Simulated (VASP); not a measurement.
MoS2, 6 atoms in the cell. It takes space group P6_3/mmc (No. 194, hexagonal). Conventional cell: a = 3.117 Å, b = 3.117 Å, c = 11.968 Å, α = 90.00°, β = 90.00°, γ = 120.00°. Mo (site symmetry -6m2) has 6 S at 2.38 Å and 6 Mo at 3.12 Å within 3.2 Å. S (site symmetry 3m) has 3 Mo at 2.38 Å and 7 S at 3.10 to 3.12 Å within 3.2 Å. 

```yaml
Program: VASP 6.6.1
Task: relaxation of shape and atoms at fixed volume
Functional: PBE
Dispersion: D3(BJ)
Potentials_or_basis: VASP PAW PBE potentials, release 64 (Mo_sv, S)
Cutoff: 600 eV
k_mesh: 12 × 12 × 4
Occupations: gaussian, width 0.02 eV
Spin: no spin polarisation
Dipole_correction: no
Further_INCAR_settings: ALGO = Normal; EDIFF = 1e-06; IBRION = 2; EDIFFG = -0.01; NSW = 50; ISIF = 4
```

Potentials or basis: VASP PAW PBE potentials, release 64 (Mo_sv, S).

Launch:

```sh
$ cat potpaw_PBE.64/Mo_sv/POTCAR potpaw_PBE.64/S/POTCAR > POTCAR
$ mpirun -np 1 vasp_std > vasp.out
```

Hardware: 1 thread of AMD EPYC 7R13, on a shared host.

Problem. How long does it take, and how much memory?

Solution. Wall time 21 min on 1 thread of AMD EPYC 7R13 (shared host), peak memory 0.39 GiB. Counts: scf iterations 49, k points 57, ion steps 6.
